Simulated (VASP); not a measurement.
A run of VASP 6.6.1 is set up as follows.

INCAR

```
SYSTEM = Na2S
  PREC = Accurate
  ENCUT = 520
  EDIFF = 1E-8
  ISMEAR = -5
  SIGMA = 0.1
  LREAL = .FALSE.
  LASPH = .TRUE.
  NELM = 100
  ALGO = Normal
  ISIF = 2
  LWAVE = .FALSE.
  LCHARG = .FALSE.
  GGA = PE
  LEFG = .TRUE.
  NBANDS = 52
```

File KPOINTS:

```
regular mesh
0
G
  4 7 4
  0 0 0
```

File POSCAR:

```
Na2S
1.0
    6.7070000000      0.0000000000      0.0000000000
    0.0000000000      4.1200000000      0.0000000000
    0.0000000000      0.0000000000      8.0250000000
Na S
8 4
Direct
    0.1517000000      0.2500000000      0.5758000000
    0.3483000000      0.7500000000      0.0758000000
    0.6517000000      0.2500000000      0.9242000000
    0.8483000000      0.7500000000      0.4242000000
    0.0173000000      0.2500000000      0.1851000000
    0.4827000000      0.7500000000      0.6851000000
    0.5173000000      0.2500000000      0.3149000000
    0.9827000000      0.7500000000      0.8149000000
    0.2457000000      0.2500000000      0.8843000000
    0.2543000000      0.7500000000      0.3843000000
    0.7457000000      0.2500000000      0.6157000000
    0.7543000000      0.7500000000      0.1157000000
```

Potentials or basis: VASP PAW PBE potentials, release 64 (Na_pv, S).

Run with:

```bash
$ cat potpaw_PBE.64/Na_pv/POTCAR potpaw_PBE.64/S/POTCAR > POTCAR
$ mpirun -np 1 vasp_std > vasp.out
```

Task: Predict the pressure.

Result: 6.6 GPa.

Task: Estimate the band gap on the k mesh.

Result: 2.66 eV.

Task: Estimate the largest force.

Result: 0.429 eV/Å.

Electric field gradients, principal values (V/Å²):
| atom | least | middle | greatest (by size) |
| --- | --- | --- | --- |
| 1 Na | 4.197 | 6.533 | -10.730 |
| 2 Na | 4.197 | 6.533 | -10.730 |
| 3 Na | 4.197 | 6.533 | -10.730 |
| 4 Na | 4.197 | 6.533 | -10.730 |
| 5 Na | -3.128 | -5.811 | 8.939 |
| 6 Na | -3.128 | -5.811 | 8.939 |
| 7 Na | -3.128 | -5.811 | 8.939 |
| 8 Na | -3.128 | -5.811 | 8.939 |
| 9 S | 0.171 | 4.763 | -4.934 |
| 10 S | 0.171 | 4.763 | -4.934 |
| 11 S | 0.171 | 4.763 | -4.934 |
| 12 S | 0.171 | 4.763 | -4.934 |

Caveat: the cell stands under pressure; without QUAD_EFG the Cq values of the log hold for a quadrupole moment of 1 mb, not for the nuclei. A k mesh can miss the band edges.

Run time: the VASP run behind this (12 atoms in its input) took 5.5 min of wall time on one MPI rank of Intel Xeon Platinum 8488C (Sapphire Rapids). The host was shared, so the time is rough.
